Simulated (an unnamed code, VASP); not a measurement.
## LiGeH3 in VASP and in the unnamed code

```xyz
10
Lattice="5.8836 0.0000 0.0000 -2.9418 5.0953 0.0000 0.0000 0.0000 4.9422" Properties=species:S:1:pos:R:3 pbc="T T T"
Li    0.0000    3.3969    3.7066
Li    2.9418    1.6984    1.2355
Ge    0.0000    0.0000    0.0000
Ge    0.0000    0.0000    2.4711
H     2.9418    3.3969    3.7066
H     1.4709    0.8492    3.7066
H     4.4127    0.8492    3.7066
H     0.0000    1.6984    1.2355
H     1.4709    4.2461    1.2355
H    -1.4709    4.2461    1.2355
```

Alike in both runs: task relaxation of cell and atoms; functional PBE; k mesh 9 × 9 × 8; occupations gaussian, width 0.1 eV; no spin polarisation.

```csv
,VASP,unnamed code
version,VASP 6.6.1,unnamed code
potentials or method,"VASP PAW PBE potentials, release 64 (Li_sv, Ge_d, H), cutoff 600 eV","scalar-relativistic, plane waves, PAW"
valence electrons in the cell,40,40
```

|  | VASP | unnamed code | unnamed code less VASP |
| --- | --- | --- | --- |
| gap on the k mesh at the Fermi level, each at its own relaxed structure (eV) | none | none | - |
| relaxed volume (Å³/atom) | 9.49 | 9.51 | +0.019 |
| relaxed cell length with the largest relative difference (Å) | 6.091 | 6.105 | +0.0144 |

A gap of «none» marks a metal or a gap that the smearing closes.

Noted on VASP's run: the cutoff is short for stress, so the pressure is rough; the volume moved by over 15 %.

Run times:

- unnamed code: 233 s of wall time on 1 thread of an Arm Neoverse V1, started by `dft run input.yaml --threads 1 --pin off --max-ram 2048MiB --backend cpu --events-out ev --progress --plain --runs-dir out`.

Each time is that of a single run on a host shared with other jobs, which can slow it. The unnamed code's time covers its whole relaxation, of 14 steps. The unnamed code was a development build. These times show the scale of the cost.
